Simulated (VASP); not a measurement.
# GdO (P1) in VASP: notebook, part 2 of 2

VASP 6.6.1. The steps go on from the part before.

## 4. Single point, PBE, collinear spin, ferromagnetic start

This run uses another cell than the first one, of 19.68 Å³/atom.

The input, INCAR:

```
SYSTEM = GdO
PREC = Accurate
ENCUT = 520
EDIFF = 1E-6
ISMEAR = -1
SIGMA = 0.1
LREAL = .False.
LASPH = .True.
NELM = 150
ALGO = Normal
ISIF = 2
LWAVE = .False.
LCHARG = .False.
ISPIN = 2
MAGMOM = 9.1 0
LORBIT = 11
LMAXMIX = 6
GGA = PE
NBANDS = 23
```

The input, KPOINTS:

```
regular mesh
0
Gamma
  6 6 6
  0 0 0
```

The input, POSCAR:

```
GdO
1.0
    0.0000000000      2.7000000000      2.7000000000
    2.7000000000      0.0000000000      2.7000000000
    2.7000000000      2.7000000000      0.0000000000
Gd O
1 1
Direct
    0.9834507407      0.0020092593      0.0065107407
    0.2134500000      0.2530300000      0.2548900000
```

Potentials or basis: VASP PAW PBE potentials, release 64 (Gd, O).

Started as:

```bash
cat potpaw_PBE.64/Gd/POTCAR potpaw_PBE.64/O/POTCAR > POTCAR
mpirun -np 1 vasp_std > vasp.out
```

OUTCAR:

```text
SYSTEM = GdO
   PREC = Accurate
   ENCUT = 520
   EDIFF = 1E-6
   ISMEAR = -1
   LREAL = .False.
   LASPH = .True.
   NELM = 150
   ISIF = 2
   ISPIN = 2
   LORBIT = 11
   GGA = PE

 ion  position               nearest neighbor table
   1  0.983  0.002  0.007-   2 2.27   2 2.34   2 2.34   2 2.40
   2  0.213  0.253  0.255-   1 2.27   1 2.34   1 2.34   1 2.40

  LATTYP: Found a face centered cubic cell.
 ALAT       =     5.4000000000

  Lattice vectors:

 A1 = (   0.0000000000,   2.7000000000,   2.7000000000)
 A2 = (   2.7000000000,   0.0000000000,   2.7000000000)
 A3 = (   2.7000000000,   2.7000000000,   0.0000000000)

Analysis of symmetry for initial positions (statically):
=====================================================================
 Subroutine PRICEL returns:
 Original cell was already a primitive cell.

[... 824 lines left out ...]
      4     -16.3320      1.00000
      5     -15.2981      1.00000
      6      -1.4937      1.00000
[... 613 lines left out ...]
     22      13.5453      0.00000
     23      16.5012      0.00000

 [... further k-points ...]

------------------------ aborting loop because EDIFF is reached ----------------------------------------

  FORCE on cell =-STRESS in cart. coord.  units (eV):
  Direction    XX          YY          ZZ          XY          YZ          ZX
  --------------------------------------------------------------------------------------
  -------------------------------------------------------------------------------------
  Total       -0.0327909     -0.0160695     -0.0196530      0.1366860      0.0637701      0.1539738
  in kB       -1.3345756     -0.6540225     -0.7998684      5.5630530      2.5954114      6.2666604
  external PRESSURE =      -0.9294888 kB  Pullay stress =       0.0000000 kB

 VOLUME and BASIS-vectors are now :
 -----------------------------------------------------------------------------
  energy-cutoff  :      520.00
  volume of cell :       39.37
      direct lattice vectors                 reciprocal lattice vectors
     0.000000000  2.700000000  2.700000000    -0.185185185  0.185185185  0.185185185
     2.700000000  0.000000000  2.700000000     0.185185185 -0.185185185  0.185185185
     2.700000000  2.700000000  0.000000000     0.185185185  0.185185185 -0.185185185

 POSITION                                       TOTAL-FORCE (eV/Angst)
 -----------------------------------------------------------------------------------
      0.02300      2.67290      2.66074        -0.052275     -0.128441     -0.114653
      1.37138      1.26452      1.25950         0.052275      0.128441      0.114653
 -----------------------------------------------------------------------------------
    total drift:                                0.000262     -0.000111     -0.000174

  FREE ENERGIE OF THE ION-ELECTRON SYSTEM (eV)
  ---------------------------------------------------
  free  energy   TOTEN  =       -22.0731387575 eV

  energy  without entropy=      -21.9989629575  energy(sigma->0) =      -22.03605086

 total charge

# of ion       s       p       d       f       tot
--------------------------------------------------
    1        2.032   5.633   0.473   7.087  15.225
    2        1.569   3.429   0.000   0.000   4.997
--------------------------------------------------
tot          3.601   9.062   0.473   7.087  20.223

 magnetization (x)

# of ion       s       p       d       f       tot
--------------------------------------------------
    1        0.001  -0.056   0.171   6.728   6.844
    2        0.002  -0.017   0.000   0.000  -0.015
--------------------------------------------------
tot          0.003  -0.073   0.171   6.728   6.829
```

OSZICAR:

```text
N       E                     dE             d eps       ncg     rms          rms(c)
DAV:   1     0.156780776457E+03    0.15678E+03   -0.88996E+03 14784   0.549E+03
DAV:   2    -0.597888064903E+00   -0.15738E+03   -0.13548E+03 14757   0.484E+02
DAV:   3    -0.199687759071E+02   -0.19371E+02   -0.18984E+02 15186   0.118E+02
DAV:   4    -0.221226841253E+02   -0.21539E+01   -0.21362E+01 19114   0.266E+01
DAV:   5    -0.221969010417E+02   -0.74217E-01   -0.74127E-01 15956   0.616E+00    0.376E+01
DAV:   6    -0.239043478920E+02   -0.17074E+01   -0.19833E+01 17466   0.131E+02    0.792E+01
DAV:   7    -0.219941387853E+02    0.19102E+01   -0.39083E+00 17420   0.654E+01    0.323E+01
DAV:   8    -0.220846804437E+02   -0.90542E-01   -0.65951E-01 17491   0.110E+01    0.186E+01
DAV:   9    -0.220509048729E+02    0.33776E-01   -0.12421E-01 16971   0.467E+00    0.802E+00
DAV:  10    -0.220724294592E+02   -0.21525E-01   -0.24979E-02 17813   0.502E+00    0.211E+00
DAV:  11    -0.220728682781E+02   -0.43882E-03   -0.80191E-03 17359   0.322E+00    0.796E-01
DAV:  12    -0.220728968733E+02   -0.28595E-04   -0.21637E-03 16654   0.190E+00    0.467E-01
DAV:  13    -0.220731277104E+02   -0.23084E-03   -0.70936E-04 16214   0.526E-01    0.325E-01
DAV:  14    -0.220731183816E+02    0.93288E-05   -0.52693E-04 13757   0.986E-01    0.914E-02
DAV:  15    -0.220731361148E+02   -0.17733E-04   -0.86546E-05 15789   0.800E-02    0.501E-02
DAV:  16    -0.220731381845E+02   -0.20696E-05   -0.19773E-05 15613   0.174E-01    0.648E-02
DAV:  17    -0.220731387575E+02   -0.57302E-06   -0.90790E-07 10933   0.324E-02
   1 F= -.22073139E+02 E0= -.22036051E+02  d E =-.741758E-01  mag=     7.5234
```

stdout:

```text
POSCAR found type information on POSCAR GdO
 POSCAR found :  2 types and       2 ions
 scaLAPACK will be used
 LDA part: xc-table for (Slater+PW92), standard interpolation
 POSCAR, INCAR and KPOINTS ok, starting setup
 FFT: planning ... GRIDC
 FFT: planning ... GRID_SOFT
 FFT: planning ... GRID
 WAVECAR not read
 entering main loop
```

Wall time 7.6 min (1 thread of Intel Xeon 8259CL, shared host); peak memory 0.3 GiB.

What came out:

| Quantity | Value |
| --- | --- |
| Free energy | -22.0731 eV |
| Pressure | -0.1 GPa |
| Largest force | 0.180 eV/Å |
| Net moment | 7.52 μB per cell |
| Site moments | Gd +6.84; O -0.01 μB |
| Valence electrons inside the program's atomic spheres | Gd 15.22; O 5.00 |

Forces on the atoms (eV/Å):
```
Gd  -0.052 -0.128 -0.115
O    0.052  0.128  0.115
```

Levels at points of the mesh, in eV from the Fermi level:
Spin up:
```
           k point  band 14  band 15  band 16  band 17  band 18  band 19
(0.00, 0.00, 0.00)    -4.55    -4.52    -2.18     2.58     2.60     4.28
(0.50, 0.00, 0.00)    -4.50    -4.46     0.41     2.41     2.70     3.03
(0.00, 0.50, 0.00)    -4.47    -4.40     0.22     2.22     2.69     3.02
(0.00, 0.00, 0.50)    -4.47    -4.40     0.24     2.23     2.70     3.02
(0.50, 0.50, 0.50)    -4.41    -4.37     0.00     2.24     2.51     2.98
(0.50, 0.50, 0.00)    -4.10    -4.06    -0.87     1.07     4.18     4.62
(0.00, 0.50, 0.50)    -4.08    -4.07    -0.85     1.04     4.18     4.67
(0.50, 0.00, 0.50)    -4.11    -4.06    -0.87     1.08     4.19     4.61
```
Spin down:
| k point | band 6 | band 7 | band 8 | band 9 | band 10 | band 11 |
| --- | --- | --- | --- | --- | --- | --- |
| (0.00, 0.00, 0.00) | -5.59 | -5.57 | -5.51 | -1.42 | 0.50 | 0.50 |
| (0.50, 0.00, 0.00) | -5.28 | -5.20 | -5.15 | 0.20 | 0.42 | 0.53 |
| (0.00, 0.50, 0.00) | -5.23 | -5.15 | -5.08 | 0.19 | 0.39 | 0.54 |
| (0.00, 0.00, 0.50) | -5.24 | -5.15 | -5.09 | 0.19 | 0.39 | 0.54 |
| (0.50, 0.50, 0.50) | -5.15 | -5.11 | -5.05 | 0.18 | 0.36 | 0.56 |
| (0.50, 0.50, 0.00) | -6.10 | -4.48 | -4.47 | 0.32 | 0.39 | 0.52 |
| (0.00, 0.50, 0.50) | -6.10 | -4.48 | -4.47 | 0.34 | 0.38 | 0.51 |
| (0.50, 0.00, 0.50) | -6.10 | -4.48 | -4.47 | 0.32 | 0.39 | 0.52 |

Caveat: spin-orbit coupling is left out, which moves the levels of the heavy elements; a cell with one magnetic atom can't hold antiferromagnetic order, which such compounds often take; semilocal functionals describe open f shells poorly, which spoils levels, moments and volumes. With open d or f shells a metallic result of PBE can be an artefact of self-interaction; +U or a hybrid may open a gap.

## 5. Summary

| cell | gap on the mesh (eV) | pressure (GPa) | moment (μB) | largest force (eV/Å) |
| --- | --- | --- | --- | --- |
| a = 3.812 Å, angles 60.0°, 2 atoms, atomic positions A | none | 0.3 | 7.52 | 0.18 |
| a = 3.818 Å, angles 60.0°, 2 atoms, atomic positions A | none | 0.0 | 7.52 | 0.17 |
| a = 3.818 Å, angles 60.0°, 2 atoms, atomic positions B | none | -0.1 | 7.52 | 0.18 |

Alike in all rows: task single point; level PBE; potentials or basis VASP PAW PBE potentials, release 64 (Gd, O); spin collinear, ferromagnetic start; k mesh 6 × 6 × 6; cutoff (eV) 520; smearing fermi-dirac 0.1 eV.

Caveats: spin-orbit coupling is left out, which moves the levels of the heavy elements; a cell with one magnetic atom can't hold antiferromagnetic order, which such compounds often take; semilocal functionals describe open f shells poorly, which spoils levels, moments and volumes.

Total energies depend on the potentials used, so only differences within one code and one set of settings carry meaning.
